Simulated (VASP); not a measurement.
# BaS: G0W0 quasiparticle levels with PBE

BaS:

```
CELL_PARAMETERS angstrom
0.00000 3.21180 3.21180
3.21180 0.00000 3.21180
3.21180 3.21180 0.00000
ATOMIC_POSITIONS crystal
Ba 0.00000 0.00000 0.00000
S 0.50000 0.50000 0.50000
```

| Item | Value |
| --- | --- |
| Program | VASP 6.6.1 |
| Task | G0W0 quasiparticle levels |
| Functional | PBE |
| Potentials or basis | VASP PAW PBE potentials, release 64 (Ba_sv_GW, S_GW) |
| Cutoff | 500 eV |
| k mesh | 4 × 4 × 4 |
| Occupations | gaussian, width 0.01 eV |
| Spin | no spin polarisation |
| Dipole correction | no |
| GW scheme | G0W0 |
| GW iterations | 1 |
| Cutoff of the response function | 150 |
| Frequency points | 96 |
| Empty bands | 88 |
| Further INCAR settings | ALGO = EVGW0; EDIFF = 1e-08; NBANDS = 96 |

The quasiparticle gap is 3.38 eV, the least direct quasiparticle gap is 3.53 eV and the band gap of the starting levels on the mesh is 2.23 eV. The least direct gap of the starting levels on the mesh is 2.34 eV.

Run time: 3 min on 1 thread of Intel(R) Xeon(R) 6975P-C (Granite Rapids), with other jobs on the host, peak memory 0.83 GiB.

Caveat: the k points lie up to 0.42 Å⁻¹ apart; bands, screening cutoff and mesh are small and nothing is extrapolated, so the quasiparticle values aren't converged; spin-orbit coupling is left out, which moves the levels of the heavy elements.
